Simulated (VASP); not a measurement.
Wanted: the native input for a VASP 6.6.1 run.

| Quantity | Value |
| --- | --- |
| Task | single point |
| Functional | PBE |
| Potentials or basis | VASP PAW PBE potentials, release 64 (Ga_d, As) |
| Cutoff | 500 eV |
| k mesh | 10 × 10 × 10 |
| Occupations | gaussian, width 0.01 eV |
| Spin | no spin polarisation |
| Dipole correction | no |
| Further INCAR settings | ALGO = Normal; EDIFF = 1e-06; NBANDS = 16 |

The structure of GaAs lies in POSCAR:

```
GaAs
1.0
    0.0000000000      2.9289080168      2.9289080168
    2.9289080168      0.0000000000      2.9289080168
    2.9289080168      2.9289080168      0.0000000000
Ga As
1 1
Direct
    0.0000000000      0.0000000000      0.0000000000
    0.2500000000      0.2500000000      0.2500000000
```

One way to write it, as run:

INCAR

```
PREC     = Accurate       # precision mode
ENCUT    = 500            # plane-wave cutoff, eV
EDIFF    = 1E-6           # SCF threshold, eV
ISMEAR   = 0              # smearing method
SIGMA    = 0.01           # smearing width, eV
LREAL    = F              # projectors in reciprocal space
LASPH    = T              # aspherical terms in the spheres
NELM     = 120            # most SCF steps
ALGO     = Normal         # electronic algorithm
ISIF     = 2              # what is computed and relaxed
LWAVE    = F              # write WAVECAR
LCHARG   = F              # write CHGCAR
GGA      = PE             # functional
NBANDS   = 16             # bands
GGA_COMPAT= F
```

KPOINTS

```
Automatic mesh
0
Gamma
  10 10 10
```

Potentials or basis: VASP PAW PBE potentials, release 64 (Ga_d, As).

Command:

```bash
$ cat potpaw_PBE.64/Ga_d/POTCAR potpaw_PBE.64/As/POTCAR > POTCAR
$ mpirun -np 1 vasp_std > vasp.out
```

It gave:

```
Pressure               : -2.9 GPa
Band gap on the k mesh : zero (filled and empty bands touch)
```

Caveat: semilocal functionals underestimate gaps, and a narrow one can read as zero.

It took 34 s on 1 thread of Intel Xeon 8481C, with other jobs on the host, peak memory 0.19 GiB.
